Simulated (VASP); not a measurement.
# TiCo3 (Pm-3m) in VASP: single point with r2SCAN

Aim: the single point of TiCo3 with r2SCAN.

All numbers are computed with VASP 6.6.1; they aren't measurements. Logs are shortened: lines on timing, memory, paths and dates and some standing lists are left out, and cuts for length are marked.

## Step 1: The cell of the first run

The structure is cubic, space group Pm-3m (No. 221). The conventional cell has a = 3.658 Å, b = 3.658 Å, c = 3.658 Å, α = 90.00°, β = 90.00°, γ = 90.00°. Ti (site symmetry m-3m) has 12 Co at 2.59 Å within 3.4 Å. Co (site symmetry 4/mmm) has 4 Ti at 2.59 Å and 8 Co at 2.59 Å within 3.4 Å.

## Step 2: Single point, r2SCAN, collinear spin, ferrimagnetic start (12.23 Å³/atom)

Contents of POSCAR:

```
TiCo3
1.0
    3.6575561448      0.0000000000      0.0000000000
    0.0000000000      3.6575561448      0.0000000000
    0.0000000000      0.0000000000      3.6575561448
Ti Co
1 3
Direct
    0.0000000000      0.0000000000      0.0000000000
    0.0000000000      0.5000000000      0.5000000000
    0.5000000000      0.0000000000      0.5000000000
    0.5000000000      0.5000000000      0.0000000000
```

Contents of INCAR.step1:

```
PREC     = Accurate       # precision mode
ENCUT    = 520            # plane-wave cutoff, eV
ISMEAR   = 0              # smearing method
SIGMA    = 0.1            # smearing width, eV
LREAL    = F              # projectors in reciprocal space
LASPH    = T              # aspherical terms in the spheres
NELM     = 150            # most SCF steps
ISPIN    = 2              # spin polarisation
MAGMOM   = -0.7 1.46 1.46 1.46 # initial moments
LMAXMIX  = 4              # l up to which the mixer works
NBANDS   = 32             # bands
GGA      = PE             # functional
ALGO     = Normal         # electronic algorithm
EDIFF    = 1E-4           # SCF threshold, eV
LWAVE    = T              # write WAVECAR
LCHARG   = F              # write CHGCAR
```

Contents of INCAR.step2:

```
PREC     = Accurate       # precision mode
ENCUT    = 520            # plane-wave cutoff, eV
EDIFF    = 1E-6           # SCF threshold, eV
ISMEAR   = 0              # smearing method
SIGMA    = 0.1            # smearing width, eV
LREAL    = F              # projectors in reciprocal space
LASPH    = T              # aspherical terms in the spheres
NELM     = 150            # most SCF steps
ALGO     = Normal         # electronic algorithm
ISIF     = 2              # what is computed and relaxed
LWAVE    = F              # write WAVECAR
LCHARG   = T              # write CHGCAR
ISPIN    = 2              # spin polarisation
MAGMOM   = -0.7 1.46 1.46 1.46 # initial moments
LORBIT   = 11             # projections on sites
LMAXMIX  = 4              # l up to which the mixer works
METAGGA  = R2SCAN         # meta-GGA
LMIXTAU  = T            
LELF     = T              # ELF
LVHAR    = T            
NBANDS   = 32             # bands
ISTART   = 1
```

Contents of KPOINTS:

```
Automatic mesh
0
Gamma
  12 12 12
```

Potentials or basis: VASP PAW PBE potentials, release 64 (Ti_sv, Co).

The run is started by

```bash
cat potpaw_PBE.64/Ti_sv/POTCAR potpaw_PBE.64/Co/POTCAR > POTCAR
cp INCAR.step1 INCAR
mpirun -np 1 vasp_std > vasp.out
cp INCAR.step2 INCAR
mpirun -np 1 vasp_std > vasp.out
```

OUTCAR:

```text
PREC = Accurate
   ENCUT = 520
   EDIFF = 1E-6
   ISMEAR = 0
   LREAL = F
   LASPH = T
   NELM = 150
   ISIF = 2
   ISPIN = 2
   LORBIT = 11
   METAGGA = R2SCAN
   ISTART = 1

 ion  position               nearest neighbor table
   1  0.000  0.000  0.000-   2 2.59   3 2.59   4 2.59   2 2.59   3 2.59   2 2.59   4 2.59   2 2.59
                             3 2.59   4 2.59   3 2.59   4 2.59
   2  0.000  0.500  0.500-   1 2.59   3 2.59   4 2.59   1 2.59   4 2.59   1 2.59   3 2.59   1 2.59
                             3 2.59   4 2.59   4 2.59   3 2.59
   3  0.500  0.000  0.500-   1 2.59   2 2.59   4 2.59   1 2.59   4 2.59   2 2.59   4 2.59   4 2.59
                             1 2.59   2 2.59   1 2.59   2 2.59
   4  0.500  0.500  0.000-   1 2.59   2 2.59   3 2.59   2 2.59   3 2.59   1 2.59   3 2.59   3 2.59
                             1 2.59   2 2.59   2 2.59   1 2.59

  LATTYP: Found a simple cubic cell.
 ALAT       =     3.6575561448

  Lattice vectors:

 A1 = (   3.6575561448,   0.0000000000,   0.0000000000)
 A2 = (   0.0000000000,   3.6575561448,   0.0000000000)
 A3 = (   0.0000000000,   0.0000000000,   3.6575561448)

Analysis of symmetry for initial positions (statically):
=====================================================================
 Subroutine PRICEL returns:
 Original cell was already a primitive cell.

 Routine SETGRP: Setting up the symmetry group for a
 simple cubic supercell.

 Subroutine GETGRP returns: Found 48 space group operations
 (whereof 48 operations were pure point group operations)
 out of a pool of 48 trial point group operations.

The static configuration has the point symmetry O_h .

Analysis of symmetry for dynamics (positions and initial velocities):
=====================================================================
 Subroutine PRICEL returns:
 Original cell was already a primitive cell.

 Routine SETGRP: Setting up the symmetry group for a
 simple cubic supercell.

 Subroutine GETGRP returns: Found 48 space group operations
 (whereof 48 operations were pure point group operations)
 out of a pool of 48 trial point group operations.

The dynamic configuration has the point symmetry O_h .

Analysis of structural, dynamic, and magnetic symmetry:
=====================================================================
 Subroutine PRICEL returns:
 Original cell was already a primitive cell.

 Routine SETGRP: Setting up the symmetry group for a
 simple cubic supercell.

 Subroutine GETGRP returns: Found 48 space group operations
 (whereof 48 operations were pure point group operations)
 out of a pool of 48 trial point group operations.

The overall configuration has the point symmetry O_h .

 Subroutine INISYM returns: Found 48 space group operations
 (whereof 48 operations are pure point group operations),
 and found     1 'primitive' translations

----------------------------------------------------------------------------------------

                                     Primitive cell

  volume of cell :      48.9298

  direct lattice vectors                    reciprocal lattice vectors
     3.657556145  0.000000000  0.000000000     0.273406603  0.000000000  0.000000000
     0.000000000  3.657556145  0.000000000     0.000000000  0.273406603  0.000000000
     0.000000000  0.000000000  3.657556145     0.000000000  0.000000000  0.273406603

  length of vectors
     3.657556145  3.657556145  3.657556145     0.273406603  0.273406603  0.273406603

  position of ions in fractional coordinates (direct lattice)
     0.000000000  0.000000000  0.000000000
     0.000000000  0.500000000  0.500000000
     0.500000000  0.000000000  0.500000000
     0.500000000  0.500000000  0.000000000

  ion indices of the primitive-cell ions
   primitive index   ion index
                 1           1
                 2           2
                 3           3
                 4           4

----------------------------------------------------------------------------------------

 KPOINTS: Automatic mesh

Automatic generation of k-mesh.
 Grid dimensions read from file:
 generate k-points for:   12   12   12

 Generating k-lattice:

  Cartesian coordinates                     Fractional coordinates (reciprocal lattice)
     0.022783884  0.000000000  0.000000000     0.083333333  0.000000000  0.000000000
     0.000000000  0.022783884  0.000000000     0.000000000  0.083333333  0.000000000
     0.000000000  0.000000000  0.022783884     0.000000000  0.000000000  0.083333333

  Length of vectors
     0.022783884  0.022783884  0.022783884

  Shift w.r.t. Gamma in fractional coordinates (k-lattice)
     0.000000000  0.000000000  0.000000000

 Subroutine IBZKPT returns following result:
 ===========================================

 Found     84 irreducible k-points:

 Following reciprocal coordinates:
            Coordinates               Weight
  0.000000  0.000000  0.000000      1.000000
  0.083333  0.000000  0.000000      6.000000
  0.166667  0.000000  0.000000      6.000000
  0.250000  0.000000  0.000000      6.000000
  0.333333  0.000000  0.000000      6.000000
  0.416667  0.000000  0.000000      6.000000
[... 16 lines left out ...]
  0.333333  0.333333  0.000000     12.000000
  0.416667  0.333333  0.000000     24.000000
 [... further k-points ...]
   k-points           NKPTS =     84   k-points in BZ     NKDIM =     84   number of bands    NBANDS=     32
   number of dos      NEDOS =    301   number of ions     NIONS =      4
   total plane-waves  NPLWV =  21952
   dimension x,y,z NGX =    28 NGY =   28 NGZ =   28
   dimension x,y,z NGXF=    56 NGYF=   56 NGZF=   56
   ions per type =               1   3
   NGX,Y,Z   is equivalent  to a cutoff of  12.73, 12.73, 12.73 a.u.
   NGXF,Y,Z  is equivalent  to a cutoff of  25.45, 25.45, 25.45 a.u.
 SYSTEM =  unknown system
   PREC   = accura    normal or accurate (medium, high low for compatibility)
   ISTART =      1    job   : 0-new  1-cont  2-samecut
   ICHARG =      0    charge: 1-file 2-atom 10-const
   ISPIN  =      2    spin polarized calculation?
   LNONCOLLINEAR =      F non collinear calculations
   LSORBIT =      F    spin-orbit coupling
   LASPH  =      T    aspherical Exc in radial PAW
   ENCUT  =  520.0 eV  38.22 Ry    6.18 a.u.   6.80  6.80  6.80*2*pi/ulx,y,z
   NELM   =    150;   NELMIN=  2; NELMDL=  0     # of ELM steps
   EDIFF  = 0.1E-05   stopping-criterion for ELM
   LREAL  =      F    real-space projection
   EDIFFG = 0.1E-04   stopping-criterion for IOM
   NSW    =      0    number of steps for IOM
   IBRION =     -1    ionic relax: 0-MD 1-quasi-New 2-CG
   NFREE  =      0    steps in history (QN), initial steepest desc. (CG)
   ISIF   =      2    stress and relaxation
   ISYM   =      2    0-nonsym 1-usesym 2-fastsym
   POTIM  = 0.5000    time-step for ionic-motion
   TEBEG  =    0.0;   TEEND  =   0.0 temperature during run
   PSTRESS=    0.0 pullay stress
   NELECT =      39.0000    total number of electrons
   NUPDOWN=      -1.0000    fix difference up-down
   EMIN   =  10.00;   EMAX   =-10.00  energy-range for DOS
   EFERMI =   0.00;   METHOD = LEGACY
   ISMEAR =     0;   SIGMA  =   0.10  broadening in eV -4-tet -1-fermi 0-gaus
   EFERMI_NEDOS =   21; number of points for ismear=-14 and -15
   IALGO  =     38    algorithm
   IMIX   =      4    mixing-type and parameters
     AMIX     =   0.40;   BMIX     =  1.00
     AMIX_MAG =   1.60;   BMIX_MAG =  1.00
  volume/ion in A,a.u.               =      12.23        82.55
  Fermi-wavevector in a.u.,A,eV,Ry     =   1.517884  2.868386 31.347457  2.303973
  Thomas-Fermi vector in A             =   2.627080
   LORBIT       =     11    0 simple, 1 ext, 2 COOP (PROOUT), +10 PAW based schemes
   METAGGA = R2SCAN    functional components
   LHFCALC =     F    Hartree Fock is set to
   AEXX    =    0.0000 exact exchange contribution
   IVDW    =     0    specifies the selected vdW correction
   LEPSILON=     F    determine dielectric tensor
   LRPA    =     F    only Hartree local field effects (RPA)
 spin polarized calculation
 Gauss-broadening in eV      SIGMA  =   0.10
  energy-cutoff  :      520.00
  volume of cell :       48.93
 maximum number of plane-waves:      1357
 NGX is ok and might be reduce to    28

 number of electron      38.9999982 magnetization       2.8480982

 Free energy of the ion-electron system (eV)
  ---------------------------------------------------
  ext. energy  EPLUGINS =         0.00000000
  ---------------------------------------------------
  free energy    TOTEN  =       -53.25383130 eV

  energy without entropy =      -53.23681270  energy(sigma->0) =      -53.24532200

 E-fermi :   9.8723     XC(G=0): -13.9953

 val. band max:        9.8665453266   @ k =   0.5000   0.0833   0.0833
 cond. band min:       9.8730809547   @ k =   0.3333   0.3333   0.0833
 fundamental gap:      0.0065356281
 Fermi energy:         9.8723000731

 spin component 1

 k-point     1 :       0.0000    0.0000    0.0000
  band No.  band energies     occupation
      1     -49.0083      1.00000
      2     -24.2130      1.00000
      3     -24.2130      1.00000
      4     -24.2130      1.00000
      5       1.4378      1.00000
      6       4.7323      1.00000
[... 805 lines left out ...]
     30      20.8280      0.00000
     31      21.4250      0.00000

 [... further k-points ...]

 spin component 2

 k-point     1 :       0.0000    0.0000    0.0000
  band No.  band energies     occupation
      1     -49.9107      1.00000
      2     -25.1214      1.00000
      3     -25.1214      1.00000
      4     -25.1214      1.00000
      5       0.8797      1.00000
      6       5.5768      1.00000
[... 805 lines left out ...]
     30      21.2327      0.00000
     31      21.4382      0.00000

 [... further k-points ...]

 [bands above 31 left out]

------------------------ aborting loop because EDIFF is reached ----------------------------------------

  FORCE on cell =-STRESS in cart. coord.  units (eV):
  Direction    XX          YY          ZZ          XY          YZ          ZX
  --------------------------------------------------------------------------------------
  -------------------------------------------------------------------------------------
  Total       -2.9726051     -2.9726051     -2.9726051     -0.0000000      0.0000000     -0.0000000
  in kB      -97.3362932    -97.3362932    -97.3362932     -0.0000000      0.0000000     -0.0000000
  external PRESSURE =     -97.3362932 kB  Pullay stress =       0.0000000 kB

 VOLUME and BASIS-vectors are now :
 -----------------------------------------------------------------------------
  energy-cutoff  :      520.00
  volume of cell :       48.93
      direct lattice vectors                 reciprocal lattice vectors
     3.657556145  0.000000000  0.000000000     0.273406603  0.000000000  0.000000000
     0.000000000  3.657556145  0.000000000     0.000000000  0.273406603  0.000000000
     0.000000000  0.000000000  3.657556145     0.000000000  0.000000000  0.273406603

 POSITION                                       TOTAL-FORCE (eV/Angst)
 -----------------------------------------------------------------------------------
      0.00000      0.00000      0.00000         0.000000      0.000000      0.000000
      0.00000      1.82878      1.82878         0.000000      0.000000      0.000000
      1.82878      0.00000      1.82878         0.000000      0.000000      0.000000
      1.82878      1.82878      0.00000         0.000000      0.000000      0.000000
 -----------------------------------------------------------------------------------
    total drift:                                0.000000      0.000000      0.000000

  FREE ENERGIE OF THE ION-ELECTRON SYSTEM (eV)
  ---------------------------------------------------
  free  energy   TOTEN  =       -53.2538313010 eV

  energy  without entropy=      -53.2368126956  energy(sigma->0) =      -53.24532200

 total charge

# of ion       s       p       d       tot
------------------------------------------
    1        2.248   6.184   1.853  10.285
    2        0.505   0.507   7.250   8.263
    3        0.505   0.507   7.250   8.263
    4        0.505   0.507   7.250   8.263
--------------------------------------------------
tot          3.765   7.706  23.604  35.074

 magnetization (x)

# of ion       s       p       d       tot
------------------------------------------
    1       -0.020  -0.057  -0.717  -0.794
    2       -0.002  -0.058   1.406   1.347
    3       -0.002  -0.058   1.406   1.347
    4       -0.002  -0.058   1.406   1.347
--------------------------------------------------
tot         -0.025  -0.230   3.501   3.246
```

Wall time 39 min (1 thread of AMD EPYC 7R13, shared host); peak memory 0.3 GiB.

Results:

| Item | Value |
| --- | --- |
| Free energy | -53.2538 eV |
| Pressure | -9.7 GPa |
| Net moment | 2.85 μB per cell |
| Site moments | Ti -0.79; Co +1.35 μB |
| Valence electrons inside the program's atomic spheres | Ti 10.29; Co 8.26 |

Levels at points of the mesh, in eV from the Fermi level:
Spin up:
```
           k point  band 17  band 18  band 19  band 20  band 21  band 22  band 23  band 24  band 25  band 26
(0.00, 0.00, 0.00)    -1.57    -0.93    -0.93    -0.93     1.69     1.69     2.74     2.74     2.74     3.08
(0.50, 0.00, 0.00)    -2.32    -1.97    -1.97    -1.87    -0.93     0.91     0.91     1.18     2.42     2.99
(0.50, 0.50, 0.00)    -2.58    -2.58    -1.82    -1.79    -1.67     0.68     0.68     1.43     1.43     2.33
(0.50, 0.50, 0.50)    -1.26    -1.26    -1.26    -0.56     0.31     0.31     0.31     1.23     1.23     1.23
```
Spin down:
```
           k point  band 14  band 15  band 16  band 17  band 18  band 19  band 20  band 21  band 22  band 23
(0.00, 0.00, 0.00)    -1.29     0.62     0.62     0.86     0.86     0.86     1.39     2.35     2.35     2.35
(0.50, 0.00, 0.00)    -2.19    -0.60    -0.60    -0.42    -0.21     0.26     0.64     0.64     0.85     0.86
(0.50, 0.50, 0.00)    -1.55    -1.55    -1.34    -0.62    -0.14    -0.10    -0.10     0.01     1.12     1.12
(0.50, 0.50, 0.50)    -0.83    -0.80    -0.80    -0.80    -0.36    -0.36    -0.36     1.02     1.02     1.02
```

Caveat: the cell stands under tension; the PAW data sets were made with another functional, which shifts forces and pressure a little.
